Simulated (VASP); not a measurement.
## Mg2C: single point with PBEsol

The system is Mg2C.

```xyz
3
Lattice="0.0000 2.7109 2.7109 2.7109 0.0000 2.7109 2.7109 2.7109 0.0000" Properties=species:S:1:pos:R:3 pbc="T T T"
C     0.0000    0.0000    0.0000
Mg    1.3555    1.3555    1.3555
Mg    4.0664    4.0664    4.0664
```

```json
{"Program": "VASP 6.6.1", "Task": "single point", "Functional": "PBEsol", "Potentials or basis": "VASP PAW PBE potentials, release 64 (C, Mg)", "Cutoff": "600 eV", "k mesh": "4 × 4 × 4", "Occupations": "gaussian, width 0.01 eV", "Spin": "no spin polarisation", "Dipole correction": "no", "Further INCAR settings": "ALGO = Normal; EDIFF = 1e-06; NBANDS = 11"}
```

```yaml
Pressure: -0.2 GPa
Band_gap_on_the_k_mesh: 0.63 eV, indirect (least direct gap 1.48 eV)
```

Levels at points of the mesh, in eV from the valence-band top:
```csv
k point,band 2,band 3,band 4,band 5,band 6,band 7
"(0.00, 0.00, 0.00)",0.00,0.00,0.00,1.48,6.52,6.52
"(0.50, 0.00, 0.00)",-4.81,-0.43,-0.43,3.41,5.52,5.52
"(0.50, 0.50, 0.00)",-4.09,-1.55,-1.55,0.63,4.05,8.99
```

Wall time 4.8 s on 1 thread of Intel(R) Xeon(R) Platinum 8375C CPU @ 2.90GHz (Ice Lake), on a shared host, peak memory 0.17 GiB.

Caveat: the k points lie up to 0.50 Å⁻¹ apart; the PAW data sets were made with another functional, which shifts forces and pressure a little. As with any semilocal functional, this PBEsol gap is likely too small.
